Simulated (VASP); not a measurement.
Runs of VASP 6.6.1 on CdTe. The structure is that of space group F-43m (No. 216), or close to it. The cells are those of the table. 

```csv
task,cell,gap on the mesh (eV),pressure (GPa)
relaxation of cell and atoms,"relaxed to 50 GPa from a = 4.532 Å, angles 60.0°, 2 atoms",(a),50.0
relaxation of cell and atoms,"relaxed to -1 GPa from a = 4.532 Å, angles 60.0°, 2 atoms",0.57,-1.0
single point,"a = 4.326 Å, angles 60.0°, 2 atoms",1.10,(c)
single point,"a = 3.956 Å, angles 60.0°, 2 atoms",1.14,(b)
relaxation of cell and atoms,"relaxed to 9 GPa from a = 4.532 Å, angles 60.0°, 2 atoms",1.08,9.0
single point,"a = 4.501 Å, angles 60.0°, 2 atoms",0.72,1.3
relaxation of cell and atoms,"relaxed to -3 GPa from a = 4.532 Å, angles 60.0°, 2 atoms",0.40,-3.0
```

Alike in all rows: level LDA; potentials or basis VASP PAW LDA potentials, release 64 (Cd, Te); no spin polarisation; k mesh 8 × 8 × 8; cutoff (eV) 500; smearing gaussian 0.01 eV.

Fill in the values left out.

(a) 1.16; (b) 51.3; (c) 9.5.

Caveats: spin-orbit coupling is left out, which moves the levels of the heavy elements; the cell is relaxed towards a set pressure, so the run minimises the enthalpy, not the energy (at least some runs); semilocal functionals underestimate gaps, and a narrow one can read as zero (at least some runs); the cell stands under pressure (at least some runs).

A k mesh can miss the band edges, and the runs leave out spin-orbit coupling on Cd, Te.

Wall-clock times with 2 atoms in the input: LDA single point (3 runs), 13 to 22 s each; LDA cell relaxation (4 runs), 83 s to 7.3 min each. They ran on one MPI rank of Intel Xeon (Emerald Rapids) or Intel Xeon 8481C. Launch command: `mpirun -np 1 vasp_std > vasp.out`. This isn't a like-for-like benchmark. The hosts were shared with other jobs.
